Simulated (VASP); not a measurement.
# LaScF (P4/mmm) in VASP: single point with PBE

Aim: the single point of LaScF with PBE.

All numbers are computed with VASP 6.6.1; they aren't measurements. Logs are shortened: lines on timing, memory, paths and dates and some standing lists are left out, and cuts for length are marked.

### 1 The cell of the first run

Symmetry: P4/mmm, No. 123, tetragonal system. Conventional cell: a = 3.374 Å, b = 3.374 Å, c = 5.606 Å, α = 90.00°, β = 90.00°, γ = 90.00°. Within 3.7 Å of La (site symmetry 4/mmm) lie 2 F at 2.80 Å and 4 La at 3.37 Å and 8 Sc at 3.68 Å. Within 3.2 Å of Sc (site symmetry 4/mmm) lie 4 F at 2.39 Å. F (site symmetry 4/mmm) has 4 Sc at 2.39 Å and 2 La at 2.80 Å within 3.2 Å.

The cell was generated, and may not be a known phase.

### 2 Single point, PBE, collinear spin

Input file INCAR:

```
SYSTEM = LaScF
  PREC = Accurate
  ENCUT = 600
  EDIFF = 1E-6
  ISMEAR = 0
  SIGMA = 0.1
  LREAL = .FALSE.
  LASPH = .TRUE.
  NELM = 200
  ALGO = Normal
  ISIF = 2
  LWAVE = .FALSE.
  LCHARG = .FALSE.
  ISPIN = 2
  MAGMOM = 0 1 0
  LORBIT = 11
  LMAXMIX = 6
  GGA = PE
  NBANDS = 26
  GGA_COMPAT = .FALSE.
```

Input file KPOINTS:

```
Automatic mesh
0
G
  6 6 4
  0 0 0
```

Input file POSCAR:

```
LaScF
1.0
    3.3741546380      0.0000000000      0.0000000000
    0.0000000000      3.3741546380      0.0000000000
    0.0000000000      0.0000000000      5.6064033286
La Sc F
1 1 1
Direct
    0.0000000000      0.0000000000      0.5000000000
    0.5000000000      0.5000000000      0.0000000000
    0.0000000000      0.0000000000      0.0000000000
```

Potentials or basis: VASP PAW PBE potentials, release 64 (La, Sc_sv, F).

Launch:

```
$ cat potpaw_PBE.64/La/POTCAR potpaw_PBE.64/Sc_sv/POTCAR potpaw_PBE.64/F/POTCAR > POTCAR
$ mpirun -np 1 vasp_std > vasp.out
```

OUTCAR:

```text
SYSTEM = LaScF
   PREC = Accurate
   ENCUT = 600
   EDIFF = 1E-6
   ISMEAR = 0
   LREAL = .FALSE.
   LASPH = .TRUE.
   NELM = 200
   ISIF = 2
   ISPIN = 2
   LORBIT = 11
   GGA = PE

 ion  position               nearest neighbor table
   1  0.000  0.000  0.500-
   2  0.500  0.500  0.000-   3 2.39   3 2.39   3 2.39   3 2.39
   3  0.000  0.000  0.000-   2 2.39   2 2.39   2 2.39   2 2.39

  LATTYP: Found a simple tetragonal cell.
 ALAT       =     3.3741546380
 C/A-ratio  =     1.6615727286

  Lattice vectors:

 A1 = (   3.3741546380,   0.0000000000,   0.0000000000)
 A2 = (   0.0000000000,   3.3741546380,   0.0000000000)
 A3 = (   0.0000000000,   0.0000000000,   5.6064033286)

Analysis of symmetry for initial positions (statically):
=====================================================================
 Subroutine PRICEL returns:
 Original cell was already a primitive cell.

 Routine SETGRP: Setting up the symmetry group for a
 simple tetragonal supercell.

 Subroutine GETGRP returns: Found 16 space group operations
 (whereof 16 operations were pure point group operations)
 out of a pool of 16 trial point group operations.

The static configuration has the point symmetry D_4h.

Analysis of symmetry for dynamics (positions and initial velocities):
=====================================================================
 Subroutine PRICEL returns:
 Original cell was already a primitive cell.

 Routine SETGRP: Setting up the symmetry group for a
 simple tetragonal supercell.

 Subroutine GETGRP returns: Found 16 space group operations
 (whereof 16 operations were pure point group operations)
 out of a pool of 16 trial point group operations.

The dynamic configuration has the point symmetry D_4h.

Analysis of structural, dynamic, and magnetic symmetry:
=====================================================================
 Subroutine PRICEL returns:
 Original cell was already a primitive cell.

 Routine SETGRP: Setting up the symmetry group for a
 simple tetragonal supercell.

 Subroutine GETGRP returns: Found 16 space group operations
 (whereof 16 operations were pure point group operations)
 out of a pool of 16 trial point group operations.

The overall configuration has the point symmetry D_4h.

 Subroutine INISYM returns: Found 16 space group operations
 (whereof 16 operations are pure point group operations),
 and found     1 'primitive' translations

----------------------------------------------------------------------------------------

                                     Primitive cell

  volume of cell :      63.8285

  direct lattice vectors                    reciprocal lattice vectors
     3.374154638  0.000000000  0.000000000     0.296370530  0.000000000  0.000000000
     0.000000000  3.374154638  0.000000000     0.000000000  0.296370530  0.000000000
     0.000000000  0.000000000  5.606403329     0.000000000  0.000000000  0.178367474

  length of vectors
     3.374154638  3.374154638  5.606403329     0.296370530  0.296370530  0.178367474

  position of ions in fractional coordinates (direct lattice)
     0.000000000  0.000000000  0.500000000
     0.500000000  0.500000000  0.000000000
     0.000000000  0.000000000  0.000000000

  ion indices of the primitive-cell ions
   primitive index   ion index
                 1           1
                 2           2
                 3           3

----------------------------------------------------------------------------------------

 KPOINTS: Automatic mesh

Automatic generation of k-mesh.
 Grid dimensions read from file:
 generate k-points for:    6    6    4

 Generating k-lattice:

  Cartesian coordinates                     Fractional coordinates (reciprocal lattice)
     0.049395088  0.000000000  0.000000000     0.166666667  0.000000000  0.000000000
     0.000000000  0.049395088  0.000000000     0.000000000  0.166666667  0.000000000
     0.000000000  0.000000000  0.044591869     0.000000000  0.000000000  0.250000000

  Length of vectors
     0.049395088  0.049395088  0.044591869

  Shift w.r.t. Gamma in fractional coordinates (k-lattice)
     0.000000000  0.000000000  0.000000000

 Subroutine IBZKPT returns following result:
 ===========================================

 Found     30 irreducible k-points:

 Following reciprocal coordinates:
            Coordinates               Weight
  0.000000  0.000000  0.000000      1.000000
  0.166667  0.000000  0.000000      4.000000
  0.333333  0.000000  0.000000      4.000000
  0.500000  0.000000  0.000000      2.000000
  0.166667  0.166667  0.000000      4.000000
  0.333333  0.166667  0.000000      8.000000
[... 16 lines left out ...]
  0.333333  0.000000  0.500000      4.000000
  0.500000  0.000000  0.500000      2.000000
 [... further k-points ...]
   k-points           NKPTS =     30   k-points in BZ     NKDIM =     30   number of bands    NBANDS=     26
   number of dos      NEDOS =    301   number of ions     NIONS =      3
   total plane-waves  NPLWV =  37632
   dimension x,y,z NGX =    28 NGY =   28 NGZ =   48
   dimension x,y,z NGXF=    56 NGYF=   56 NGZF=   96
   ions per type =               1   1   1
   NGX,Y,Z   is equivalent  to a cutoff of  13.80, 13.80, 14.23 a.u.
   NGXF,Y,Z  is equivalent  to a cutoff of  27.59, 27.59, 28.47 a.u.
 SYSTEM =  LaScF
   PREC   = accura    normal or accurate (medium, high low for compatibility)
   ISTART =      0    job   : 0-new  1-cont  2-samecut
   ICHARG =      2    charge: 1-file 2-atom 10-const
   ISPIN  =      2    spin polarized calculation?
   LNONCOLLINEAR =      F non collinear calculations
   LSORBIT =      F    spin-orbit coupling
   LASPH  =      T    aspherical Exc in radial PAW
   ENCUT  =  600.0 eV  44.10 Ry    6.64 a.u.   6.74  6.74 11.20*2*pi/ulx,y,z
   NELM   =    200;   NELMIN=  2; NELMDL= -5     # of ELM steps
   EDIFF  = 0.1E-05   stopping-criterion for ELM
   LREAL  =      F    real-space projection
   EDIFFG = 0.1E-04   stopping-criterion for IOM
   NSW    =      0    number of steps for IOM
   IBRION =     -1    ionic relax: 0-MD 1-quasi-New 2-CG
   NFREE  =      0    steps in history (QN), initial steepest desc. (CG)
   ISIF   =      2    stress and relaxation
   ISYM   =      2    0-nonsym 1-usesym 2-fastsym
   POTIM  = 0.5000    time-step for ionic-motion
   TEBEG  =    0.0;   TEEND  =   0.0 temperature during run
   PSTRESS=    0.0 pullay stress
   NELECT =      29.0000    total number of electrons
   NUPDOWN=      -1.0000    fix difference up-down
   EMIN   =  10.00;   EMAX   =-10.00  energy-range for DOS
   EFERMI =   0.00;   METHOD = LEGACY
   ISMEAR =     0;   SIGMA  =   0.10  broadening in eV -4-tet -1-fermi 0-gaus
   EFERMI_NEDOS =   21; number of points for ismear=-14 and -15
   IALGO  =     38    algorithm
   IMIX   =      4    mixing-type and parameters
     AMIX     =   0.40;   BMIX     =  1.00
     AMIX_MAG =   1.60;   BMIX_MAG =  1.00
  volume/ion in A,a.u.               =      21.28       143.58
  Fermi-wavevector in a.u.,A,eV,Ry     =   1.258547  2.378309 21.550815  1.583940
  Thomas-Fermi vector in A             =   2.392151
   LORBIT       =     11    0 simple, 1 ext, 2 COOP (PROOUT), +10 PAW based schemes
   GGA     = PE    functional components
   LHFCALC =     F    Hartree Fock is set to
   AEXX    =    0.0000 exact exchange contribution
   IVDW    =     0    specifies the selected vdW correction
   LEPSILON=     F    determine dielectric tensor
   LRPA    =     F    only Hartree local field effects (RPA)
 spin polarized calculation
 Gauss-broadening in eV      SIGMA  =   0.10
  energy-cutoff  :      600.00
  volume of cell :       63.83
 maximum number of plane-waves:      2160
 NGX is ok and might be reduce to    28

 number of electron      28.9999997 magnetization       0.0009599

 Free energy of the ion-electron system (eV)
  ---------------------------------------------------
  ext. energy  EPLUGINS =         0.00000000
  ---------------------------------------------------
  free energy    TOTEN  =       -17.26431677 eV

  energy without entropy =      -17.24857293  energy(sigma->0) =      -17.25644485

 E-fermi :   7.2537     XC(G=0): -10.1834

 val. band max:        7.2125899483   @ k =   0.5000   0.1667   0.0000
 cond. band min:       7.2712806998   @ k =   0.5000   0.3333   0.5000
 fundamental gap:      0.0586907515
 Fermi energy:         7.2537093262

 spin component 1

 k-point     1 :       0.0000    0.0000    0.0000
  band No.  band energies     occupation
      1     -43.1285      1.00000
      2     -25.5729      1.00000
      3     -21.7716      1.00000
      4     -21.7716      1.00000
      5     -21.6339      1.00000
      6     -19.3096      1.00000
[... 18 lines left out ...]
     25       9.6447      0.00000
     26       9.6447      0.00000
[... 644 lines left out ...]
      4     -21.7459      1.00000
      5     -21.6150      1.00000
      6     -18.9391      1.00000
[... 18 lines left out ...]
     25       9.8638      0.00000
     26      10.1010      0.00000

 [... further k-points ...]

 spin component 2

 k-point     1 :       0.0000    0.0000    0.0000
  band No.  band energies     occupation
      1     -43.1281      1.00000
      2     -25.5727      1.00000
      3     -21.7712      1.00000
      4     -21.7712      1.00000
      5     -21.6334      1.00000
      6     -19.3096      1.00000
[... 18 lines left out ...]
     25       9.6451      0.00000
     26       9.6452      0.00000
[... 644 lines left out ...]
      4     -21.7455      1.00000
      5     -21.6145      1.00000
      6     -18.9390      1.00000
[... 18 lines left out ...]
     25       9.8638      0.00000
     26      10.0986      0.00000

 [... further k-points ...]

------------------------ aborting loop because EDIFF is reached ----------------------------------------

  FORCE on cell =-STRESS in cart. coord.  units (eV):
  Direction    XX          YY          ZZ          XY          YZ          ZX
  --------------------------------------------------------------------------------------
  -------------------------------------------------------------------------------------
  Total        0.0754396      0.0754396     -0.0362969      0.0000000      0.0000000      0.0000000
  in kB        1.8936314      1.8936314     -0.9111002      0.0000000      0.0000000      0.0000000
  external PRESSURE =       0.9587209 kB  Pullay stress =       0.0000000 kB

 VOLUME and BASIS-vectors are now :
 -----------------------------------------------------------------------------
  energy-cutoff  :      600.00
  volume of cell :       63.83
      direct lattice vectors                 reciprocal lattice vectors
     3.374154638  0.000000000  0.000000000     0.296370530  0.000000000  0.000000000
     0.000000000  3.374154638  0.000000000     0.000000000  0.296370530  0.000000000
     0.000000000  0.000000000  5.606403329     0.000000000  0.000000000  0.178367474

 POSITION                                       TOTAL-FORCE (eV/Angst)
 -----------------------------------------------------------------------------------
      0.00000      0.00000      2.80320         0.000000      0.000000      0.000000
      1.68708      1.68708      0.00000         0.000000      0.000000      0.000000
      0.00000      0.00000      0.00000         0.000000      0.000000      0.000000
 -----------------------------------------------------------------------------------
    total drift:                                0.000000      0.000000     -0.000000

  FREE ENERGIE OF THE ION-ELECTRON SYSTEM (eV)
  ---------------------------------------------------
  free  energy   TOTEN  =       -17.2643167658 eV

  energy  without entropy=      -17.2485729311  energy(sigma->0) =      -17.25644485

 total charge

# of ion       s       p       d       f       tot
--------------------------------------------------
    1        2.054   5.572   0.914   0.114   8.653
    2        2.211   6.058   1.067   0.000   9.337
    3        1.737   4.335   0.000   0.000   6.072
--------------------------------------------------
tot          6.002  15.965   1.981   0.114  24.063

 magnetization (x)

# of ion       s       p       d       f       tot
--------------------------------------------------
    1       -0.000   0.000  -0.000   0.000   0.000
    2        0.000   0.000   0.000   0.000   0.000
    3        0.000   0.000   0.000   0.000   0.000
--------------------------------------------------
tot          0.000   0.000   0.000   0.000   0.000
```

Run time: 2.5 min. Hardware: 1 thread of Intel Xeon 8481C, shared host; peak memory 0.3 GiB.

Results:

| Property | Result |
| --- | --- |
| Free energy | -17.2643 eV |
| Pressure | 0.1 GPa |
| Net moment | 0.00 μB per cell |
| Valence electrons inside the program's atomic spheres | La 8.65; Sc 9.34; F 6.07 |

Levels at points of the mesh, in eV from the Fermi level:
Spin up:
```tsv
k point	band 13	band 14	band 15	band 16	band 17	band 18
(0.00, 0.00, 0.00)	-3.13	-1.37	-0.19	0.13	1.21	1.21
(0.50, 0.00, 0.00)	-1.22	-0.29	-0.05	0.49	1.06	1.54
(0.50, 0.50, 0.00)	-2.39	-1.44	-1.44	1.26	1.60	1.93
(0.00, 0.00, 0.50)	-2.02	-0.90	-0.88	-0.61	0.93	1.44
(0.50, 0.00, 0.50)	-1.73	-0.70	1.22	1.24	1.40	1.45
(0.50, 0.50, 0.50)	-1.92	-0.05	-0.05	0.36	0.36	0.52
```
Spin down:
| k point | band 13 | band 14 | band 15 | band 16 | band 17 | band 18 |
| --- | --- | --- | --- | --- | --- | --- |
| (0.00, 0.00, 0.00) | -3.13 | -1.37 | -0.19 | 0.13 | 1.21 | 1.21 |
| (0.50, 0.00, 0.00) | -1.22 | -0.29 | -0.05 | 0.49 | 1.06 | 1.54 |
| (0.50, 0.50, 0.00) | -2.39 | -1.44 | -1.44 | 1.26 | 1.60 | 1.93 |
| (0.00, 0.00, 0.50) | -2.02 | -0.90 | -0.88 | -0.61 | 0.94 | 1.44 |
| (0.50, 0.00, 0.50) | -1.73 | -0.70 | 1.22 | 1.24 | 1.40 | 1.45 |
| (0.50, 0.50, 0.50) | -1.92 | -0.05 | -0.05 | 0.36 | 0.36 | 0.52 |

Caveat: spin-orbit coupling is left out, which moves the levels of the heavy elements.
